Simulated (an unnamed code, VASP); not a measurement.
Two plane-wave programs on CuO

```
Cu O
1.0
     2.31020   -1.68817    0.00000
     2.31020    1.68817    0.00000
    -0.83854    0.00000    4.98951
Cu O
2 2
Cartesian
  0.7358 -0.8441 2.4948
  1.1551 0.8441 0.0000
  1.6813 0.2755 3.7421
  2.1006 -0.2755 1.2474
```

Alike in both runs: task single point; functional revPBE; k mesh 10 × 10 × 5; occupations fermi-dirac, width 0.05 eV; no spin polarisation.

|  | VASP | unnamed code |
| --- | --- | --- |
| version | VASP 6.6.1 | unnamed code |
| potentials or method | VASP PAW PBE potentials, release 64 (Cu_sv_GW, O) | unnamed-code PAW |
| plane-wave cutoff (eV) | 820 | 420 |
| valence electrons in the cell | 50 | 50 |

```tsv
	VASP	unnamed code	unnamed code less VASP
gap on the k mesh at the Fermi level (eV)	none	none	-
pressure (GPa)	17.5	18.4	+0.93
traceless stress, the component that is largest in VASP (GPa)	-2.56	-2.59	-0.029
rms of the force components (eV/Å)	0.028	0.030	+0.0022
```

VASP's potentials were made for PBE, not for revPBE. Atom by atom the forces differ by 0.002 eV/Å (rms over components). A gap of «none» marks a metal or a gap that the smearing closes.

Time and hardware:

- unnamed code: 3.9 s of wall time on 2 threads of an Arm Neoverse V1, started by `dft run input.yaml --threads 2 --pin off --max-ram 5120MiB --backend cpu --events-out ev --progress --plain --runs-dir out`.

Each run was timed once on a shared host, so it is rough. A time includes anything else that the run computed. The unnamed code was a development build. These times show the scale of the cost.
